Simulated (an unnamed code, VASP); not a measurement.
## TlCl in VASP and in the unnamed code

```
Tl Cl
1.0
     3.83389    0.00000    0.00000
     0.00000    3.83389    0.00000
     0.00000    0.00000    3.83389
Tl Cl
1 1
Direct
  0.00000 0.00000 0.00000
  0.50000 0.50000 0.50000
```

Alike in both runs: task single point; functional HSE06; k mesh 4 × 4 × 4; occupations fermi-dirac, width 0.05 eV; no spin polarisation.

```csv
,VASP,unnamed code
version,VASP 6.6.1,unnamed-code development build
potentials or method,"VASP PAW PBE potentials, release 64 (Tl_d, Cl), cutoff 400 eV","plane waves, PAW datasets (generated soft set 1)"
valence electrons in the cell,20,20
```

|  | VASP | unnamed code | unnamed code less VASP |
| --- | --- | --- | --- |
| gap on the k mesh at the Fermi level (eV) | 2.84 | 2.84 | 0.000 |

With one functional, cell and mesh, what is left measures potentials, basis and numerics.

Neither program's run includes spin-orbit coupling.

The command was `mpirun -np 1 vasp_std > vasp.out`.
